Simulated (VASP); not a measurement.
A run of VASP 6.6.1:

File POSCAR:

```
AlBP2
1.0
    3.4921110844      0.0000000000      0.0000000000
    0.0000000000      3.4921110844      0.0000000000
    0.0000000000      0.0000000000      5.2135754160
B P Al
1 2 1
Direct
    0.0000000000      0.0000000000      0.0000000000
    0.0000000000      0.5000000000      0.2091361154
    0.5000000000      0.0000000000      0.7908638846
    0.5000000000      0.5000000000      0.5000000000
```

INCAR.step1

```
  PREC = Accurate
  ENCUT = 500
  EDIFF = 1E-8
  ISMEAR = 0
  SIGMA = 0.01
  LREAL = F
  LASPH = T
  NELM = 100
  ALGO = Normal
  LWAVE = T
  LCHARG = F
  GGA = PS
```

File INCAR.step2:

```
  PREC = Accurate
  ENCUT = 500
  EDIFF = 1E-8
  ISMEAR = 0
  SIGMA = 0.01
  LREAL = F
  LASPH = T
  NELM = 1
  ALGO = Exact
  LWAVE = T
  LCHARG = F
  GGA = PS
  NBANDS = 174
  LOPTICS = T
  ISTART = 1
```

The input INCAR.step3:

```
  PREC = Accurate
  ENCUT = 500
  EDIFF = 1E-8
  ISMEAR = 0
  SIGMA = 0.01
  LREAL = F
  LASPH = T
  ALGO = EVGW0
  LWAVE = F
  LCHARG = F
  GGA = PS
  NELMGW = 1
  NBANDS = 174
  ENCUTGW = 60.0
  NOMEGA = 48
  PRECFOCK = Fast
  ISTART = 1
  NBANDSGW = 16
```

The input KPOINTS:

```
Automatic mesh
0
Gamma
  4 4 2
```

Potentials or basis: VASP PAW PBE potentials, release 64 (B_GW, P_GW, Al_GW).

The run is started by

```bash
$ cat potpaw_PBE.64/B_GW/POTCAR potpaw_PBE.64/P_GW/POTCAR potpaw_PBE.64/Al_GW/POTCAR > POTCAR
$ cp INCAR.step1 INCAR
$ mpirun -np 1 vasp_std > vasp.out
$ cp INCAR.step2 INCAR
$ mpirun -np 1 vasp_std > vasp.out
$ cp INCAR.step3 INCAR
$ mpirun -np 1 vasp_std > vasp.out
```

Hardware: 1 thread of Intel Xeon 8259CL, on a shared host.

Q: Estimate the wall time of this run.

A: It took 8.7 min on 1 thread of Intel Xeon 8259CL, with other jobs on the host, peak memory 0.97 GiB. Counts: k points 12.
